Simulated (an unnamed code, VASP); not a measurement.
## Re in VASP and in the unnamed code

```
Re
1.0
     0.00000    2.56727    2.56727
     2.56727    0.00000    2.56727
     2.56727    2.56727    0.00000
Re
2
Cartesian
  2.5673 2.5673 2.5673
  3.8509 3.8509 3.8509
```

Alike in both runs: task relaxation of cell and atoms; functional PBE; k mesh 6 × 6 × 6; occupations gaussian, width 0.1 eV; no spin polarisation.

```csv
,VASP,unnamed code
version,VASP 6.6.1,unnamed code
potentials or method,"VASP PAW PBE potentials, release 64 (Re)","scalar-relativistic, plane waves, PAW"
plane-wave cutoff (eV),600,420
valence electrons in the cell,14,30
```

|  | VASP | unnamed code | unnamed code less VASP |
| --- | --- | --- | --- |
| gap on the k mesh at the Fermi level, each at its own relaxed structure (eV) | none | none | - |
| relaxed volume (Å³/atom) | 22.34 | 22.58 | +0.241 |
| relaxed length of the cell vector where the two differ most in proportion (Å) | 3.983 | 3.997 | +0.0143 |

A gap of «none» marks a metal or a gap that the smearing closes. VASP's potentials hold 14 valence electrons a cell and the unnamed code's 30, so a difference there can come from the potentials and not from the codes.

Spin-orbit coupling is off throughout. Noted on VASP's run: the volume moved by over 15 %.
